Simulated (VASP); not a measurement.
# NiO2 (P-3m1) in VASP: further runs

The runs below take NiO2 through single point, with LDA.

Everything below comes from runs of VASP 6.6.1. Logs are shortened: lines on timing, memory, paths and dates and some standing lists are left out, and cuts for length are marked.

## (1) The cell of the first run

Symmetry: P-3m1, No. 164, trigonal system. Conventional cell: a = 2.848 Å, b = 2.848 Å, c = 3.959 Å, α = 90.00°, β = 90.00°, γ = 120.00°. Within 2.6 Å of Ni (site symmetry -3m) lie 6 O at 1.93 Å. O (site symmetry 3m) has 3 Ni at 1.93 Å and 6 O at 2.55 to 2.60 Å within 2.6 Å.

## (2) Single point, LDA

INCAR reads:

```
PREC = Accurate ; ENCUT = 700
EDIFF = 1E-6 ; ISMEAR = 0
SIGMA = 0.05 ; LREAL = F
LASPH = T ; NELM = 120
ALGO = Normal ; ISIF = 2
LWAVE = F ; LCHARG = F
NBANDS = 22 ; GGA_COMPAT = F
```

KPOINTS reads:

```
regular mesh
0
Gamma
  12 12 6
```

POSCAR reads:

```
NiO2
1.0
    2.8475295614      0.0000000000      0.0000000000
   -1.4237647807      2.4660329382      0.0000000000
    0.0000000000      0.0000000000      3.9594898551
Ni O
1 2
Direct
    0.0000000000      0.0000000000      0.5000000000
    0.6666666667      0.3333333333      0.7542852723
    0.3333333333      0.6666666667      0.2457147277
```

Potentials or basis: VASP PAW LDA potentials, release 64 (Ni_sv_GW, O).

Run with:

```console
> cat potpaw_LDA.64/Ni_sv_GW/POTCAR potpaw_LDA.64/O/POTCAR > POTCAR
> mpirun -np 1 vasp_std > vasp.out
```

OUTCAR:

```text
PREC = Accurate
   ENCUT = 700
   EDIFF = 1E-6
   ISMEAR = 0
   LREAL = F
   LASPH = T
   NELM = 120
   ISIF = 2

 ion  position               nearest neighbor table
   1  0.000  0.000  0.500-   2 1.93   3 1.93   2 1.93   3 1.93   2 1.93   3 1.93
   2  0.667  0.333  0.754-   1 1.93   1 1.93   1 1.93
   3  0.333  0.667  0.246-   1 1.93   1 1.93   1 1.93

  LATTYP: Found a hexagonal cell.
 ALAT       =     2.8475295614
 C/A-ratio  =     1.3905000000

  Lattice vectors:

 A1 = (   2.8475295614,   0.0000000000,   0.0000000000)
 A2 = (  -1.4237647807,   2.4660329382,   0.0000000000)
 A3 = (   0.0000000000,   0.0000000000,   3.9594898551)

Analysis of symmetry for initial positions (statically):
=====================================================================
 Subroutine PRICEL returns:
 Original cell was already a primitive cell.

 Routine SETGRP: Setting up the symmetry group for a
 hexagonal supercell.

 Subroutine GETGRP returns: Found 12 space group operations
 (whereof 12 operations were pure point group operations)
 out of a pool of 24 trial point group operations.

The static configuration has the point symmetry D_3d.

Analysis of symmetry for dynamics (positions and initial velocities):
=====================================================================
 Subroutine PRICEL returns:
 Original cell was already a primitive cell.

 Routine SETGRP: Setting up the symmetry group for a
 hexagonal supercell.

 Subroutine GETGRP returns: Found 12 space group operations
 (whereof 12 operations were pure point group operations)
 out of a pool of 24 trial point group operations.

The dynamic configuration has the point symmetry D_3d.

 Subroutine INISYM returns: Found 12 space group operations
 (whereof 12 operations are pure point group operations),
 and found     1 'primitive' translations

----------------------------------------------------------------------------------------

                                     Primitive cell

  volume of cell :      27.8039

  direct lattice vectors                    reciprocal lattice vectors
     2.847529561  0.000000000  0.000000000     0.351181604  0.202754794  0.000000000
    -1.423764781  2.466032938  0.000000000     0.000000000  0.405509588  0.000000000
     0.000000000  0.000000000  3.959489855     0.000000000  0.000000000  0.252557788

  length of vectors
     2.847529561  2.847529561  3.959489855     0.405509588  0.405509588  0.252557788

  position of ions in fractional coordinates (direct lattice)
     0.000000000  0.000000000  0.500000000
[... 73 lines left out ...]
   ICHARG =      2    charge: 1-file 2-atom 10-const
   ISPIN  =      1    spin polarized calculation?
   LNONCOLLINEAR =      F non collinear calculations
   LSORBIT =      F    spin-orbit coupling
   LASPH  =      T    aspherical Exc in radial PAW
   ENCUT  =  700.0 eV  51.45 Ry    7.17 a.u.   6.14  6.14  8.54*2*pi/ulx,y,z
   NELM   =    120;   NELMIN=  2; NELMDL= -5     # of ELM steps
   EDIFF  = 0.1E-05   stopping-criterion for ELM
   LREAL  =      F    real-space projection
[... 7 lines left out ...]
   TEBEG  =    0.0;   TEEND  =   0.0 temperature during run
   PSTRESS=    0.0 pullay stress
   NELECT =      30.0000    total number of electrons
   NUPDOWN=      -1.0000    fix difference up-down
   EMIN   =  10.00;   EMAX   =-10.00  energy-range for DOS
   EFERMI =   0.00;   METHOD = LEGACY
   ISMEAR =     0;   SIGMA  =   0.05  broadening in eV -4-tet -1-fermi 0-gaus
   EFERMI_NEDOS =   21; number of points for ismear=-14 and -15
   IALGO  =     38    algorithm
   IMIX   =      4    mixing-type and parameters
     AMIX     =   0.40;   BMIX     =  1.00
     AMIX_MAG =   1.60;   BMIX_MAG =  1.00
  volume/ion in A,a.u.               =       9.27        62.54
  Fermi-wavevector in a.u.,A,eV,Ry     =   1.679113  3.173063 38.360522  2.819419
  Thomas-Fermi vector in A             =   2.763082
   LORBIT       =      0    0 simple, 1 ext, 2 COOP (PROOUT), +10 PAW based schemes
   GGA     = CA    functional components
   LHFCALC =     F    Hartree Fock is set to
   AEXX    =    0.0000 exact exchange contribution
   IVDW    =     0    specifies the selected vdW correction
   LEPSILON=     F    determine dielectric tensor
   LRPA    =     F    only Hartree local field effects (RPA)
 non-spin polarized calculation
 Gauss-broadening in eV      SIGMA  =   0.05
  energy-cutoff  :      700.00
  volume of cell :       27.80
 maximum number of plane-waves:      1188
 NGX is ok and might be reduce to    28
   NGX = 13   NGY = 13   NGZ = 17

 number of electron      29.9999990 magnetization

 Free energy of the ion-electron system (eV)
  ---------------------------------------------------
  ext. energy  EPLUGINS =         0.00000000
  ---------------------------------------------------
  free energy    TOTEN  =       -20.77528483 eV

  energy without entropy =      -20.77528483  energy(sigma->0) =      -20.77528483

 E-fermi :   3.6651     XC(G=0): -12.7092

 val. band max:        3.4821954370   @ k =   0.1667   0.0000   0.3333
 cond. band min:       3.8481202082   @ k =   0.3333   0.0000   0.3333
 fundamental gap:      0.3659247712
 Fermi energy:         3.6650858851

 k-point     1 :       0.0000    0.0000    0.0000
  band No.  band energies     occupation
      1     -99.6493      2.00000
      2     -60.6562      2.00000
      3     -60.6562      2.00000
      4     -60.4829      2.00000
      5     -15.9295      2.00000
      6     -13.1569      2.00000
[... 589 lines left out ...]
     21      20.2832      0.00000
     22      22.4437      0.00000

 [... further k-points ...]

------------------------ aborting loop because EDIFF is reached ----------------------------------------

  FORCE on cell =-STRESS in cart. coord.  units (eV):
  Direction    XX          YY          ZZ          XY          YZ          ZX
  --------------------------------------------------------------------------------------
  -------------------------------------------------------------------------------------
  Total       -4.1442812     -4.1442812     -3.6312006      0.0000000      0.0000000      0.0000000
  in kB     -238.8105164   -238.8105164   -209.2447058      0.0000000      0.0000000      0.0000000
  external PRESSURE =    -228.9552462 kB  Pullay stress =       0.0000000 kB

 VOLUME and BASIS-vectors are now :
 -----------------------------------------------------------------------------
  energy-cutoff  :      700.00
  volume of cell :       27.80
      direct lattice vectors                 reciprocal lattice vectors
     2.847529561  0.000000000  0.000000000     0.351181604  0.202754794  0.000000000
    -1.423764781  2.466032938  0.000000000     0.000000000  0.405509588  0.000000000
     0.000000000  0.000000000  3.959489855     0.000000000  0.000000000  0.252557788

 POSITION                                       TOTAL-FORCE (eV/Angst)
 -----------------------------------------------------------------------------------
      0.00000      0.00000      1.97974        -0.000000      0.000000      0.000000
      1.42376      0.82201      2.98658        -0.000000      0.000000     -2.070538
     -0.00000      1.64402      0.97290         0.000000      0.000000      2.070538
 -----------------------------------------------------------------------------------
    total drift:                                0.000000     -0.000000      0.000000

  FREE ENERGIE OF THE ION-ELECTRON SYSTEM (eV)
  ---------------------------------------------------
  free  energy   TOTEN  =       -20.7752848264 eV

  energy  without entropy=      -20.7752848258  energy(sigma->0) =      -20.77528483
```

OSZICAR:

```text
N       E                     dE             d eps       ncg     rms          rms(c)
DAV:   1     0.328917733371E+03    0.32892E+03   -0.21877E+04  7128   0.526E+03
DAV:   2    -0.145923715690E+02   -0.34351E+03   -0.32459E+03  7062   0.108E+03
DAV:   3    -0.350224640282E+02   -0.20430E+02   -0.20219E+02  7178   0.293E+02
DAV:   4    -0.354532843095E+02   -0.43082E+00   -0.43043E+00  6054   0.263E+01
DAV:   5    -0.354669235703E+02   -0.13639E-01   -0.13635E-01  5950   0.402E+00    0.299E+01
DAV:   6    -0.468921339498E+02   -0.11425E+02   -0.29625E+02  6516   0.758E+02    0.390E+01
DAV:   7    -0.207515532822E+02    0.26141E+02   -0.65682E+01  7012   0.651E+02    0.473E+00
DAV:   8    -0.208062537615E+02   -0.54700E-01   -0.32693E+00  6878   0.233E+01    0.240E+00
DAV:   9    -0.207782401757E+02    0.28014E-01   -0.58822E-02  6726   0.453E+00    0.915E-01
DAV:  10    -0.207765240487E+02    0.17161E-02   -0.20936E-02  6980   0.694E+00    0.334E-01
DAV:  11    -0.207760351107E+02    0.48894E-03   -0.14117E-02  6996   0.783E+00    0.287E-01
DAV:  12    -0.207755495781E+02    0.48553E-03   -0.68757E-03  7008   0.569E+00    0.166E-01
DAV:  13    -0.207752963213E+02    0.25326E-03   -0.13006E-03  7422   0.225E+00    0.266E-02
DAV:  14    -0.207752866248E+02    0.96965E-05   -0.43732E-05  6620   0.174E-01    0.123E-02
DAV:  15    -0.207752850189E+02    0.16059E-05   -0.98419E-06  4168   0.211E-01    0.480E-03
DAV:  16    -0.207752848264E+02    0.19248E-06   -0.13143E-06  3286   0.702E-02
   1 F= -.20775285E+02 E0= -.20775285E+02  d E =-.608033E-09
```

stdout:

```text
POSCAR found type information on POSCAR NiO
 POSCAR found :  2 types and       3 ions
 scaLAPACK will be used
 LDA part: xc-table for (Slater(with rela. corr.)+CA(PZ))
 , standard interpolation
 POSCAR, INCAR and KPOINTS ok, starting setup
 FFT: planning ... GRIDC
 FFT: planning ... GRID_SOFT
 FFT: planning ... GRID
 WAVECAR not read
 entering main loop
```

Run time: 78 s. Hardware: 1 thread of AMD EPYC 9R45 (Zen 5), shared host; peak memory 0.21 GiB.

Results:

* Free energy: -20.7753 eV
* Pressure: -22.9 GPa
* Largest force: 2.071 eV/Å
* Band gap on the k mesh: 0.37 eV (least direct gap 0.52 eV)

Forces on the atoms (eV/Å):
```
Ni   0.000  0.000  0.000
O    0.000  0.000 -2.071
O    0.000  0.000  2.071
```

Stress tensor (GPa, compression positive):
```
-23.88   0.00   0.00
  0.00 -23.88   0.00
  0.00   0.00 -20.92
```

Caveat: the cell differs from its parent crystal (atoms shifted along a free coordinate, c/a of the conventional cell at fixed volume 1.3905); the cell stands under tension; the run has no spin polarisation; forces of over 1 eV/Å act on the atoms, so gaps and moduli don't describe the material at rest.

## (3) Single point, LDA (9.27 Å³/atom, c/a of the conventional cell at fixed volume 1.3245)

INCAR reads:

```
PREC = Accurate ; ENCUT = 700
EDIFF = 1E-6 ; ISMEAR = 0
SIGMA = 0.05 ; LREAL = F
LASPH = T ; NELM = 120
ALGO = Normal ; ISIF = 2
LWAVE = F ; LCHARG = T
GGA = CA ; LELF = T
LVHAR = T ; NBANDS = 22
GGA_COMPAT = F
```

KPOINTS is that of step 2.

POSCAR reads:

```
NiO2
1.0
    2.8940625823      0.0000000000      0.0000000000
   -1.4470312911      2.5063317164      0.0000000000
    0.0000000000      0.0000000000      3.8331858902
Ni O
1 2
Direct
    0.0000000000      0.0000000000      0.5000000000
    0.6666666667      0.3333333333      0.7186230907
    0.3333333333      0.6666666667      0.2813769093
```

Potentials or basis: VASP PAW LDA potentials, release 64 (Ni_sv_GW, O).

Run with:

```console
> cat potpaw_LDA.64/Ni_sv_GW/POTCAR potpaw_LDA.64/O/POTCAR > POTCAR
> mpirun -np 1 vasp_std > vasp.out
```

It took 2.4 min on 1 thread of Intel Xeon Platinum 8259CL at 2.50GHz (Skylake/Cascade Lake), shared host; peak memory 0.24 GiB.

Results (log left out):

```
Free energy            : -20.9447 eV
Pressure               : -8.6 GPa
Largest force          : 0.404 eV/Å
Band gap on the k mesh : 0.42 eV (least direct gap 0.79 eV)
```

Forces in eV/Å, atoms in the order of the input:
```
Ni   0.000  0.000  0.000
O    0.000  0.000  0.404
O    0.000  0.000 -0.404
```

Stress tensor (GPa, compression positive):
```
-15.09   0.00   0.00
  0.00 -15.09   0.00
  0.00   0.00   4.43
```

Levels at points of the mesh, in eV from the valence-band top:
```tsv
k point	band 11	band 12	band 13	band 14	band 15	band 16	band 17	band 18	band 19	band 20
(0.00, 0.00, 0.00)	-2.29	-1.54	-1.54	-0.39	-0.39	1.86	1.86	7.51	10.40	17.96
(0.50, 0.00, 0.00)	-3.84	-2.58	-2.08	-1.95	-1.18	1.03	2.04	11.92	12.56	14.34
(0.00, 0.00, 0.50)	-2.32	-2.32	-1.72	-1.72	-0.04	2.04	2.04	9.70	10.27	17.29
(0.50, 0.00, 0.50)	-3.46	-2.09	-1.89	-1.29	-1.11	1.05	1.74	10.73	12.71	15.03
```

Caveat: the cell differs from its parent crystal (c/a of the conventional cell at fixed volume 1.3245); the stress differs along the axes, from -15 to 4 GPa; the run has no spin polarisation.
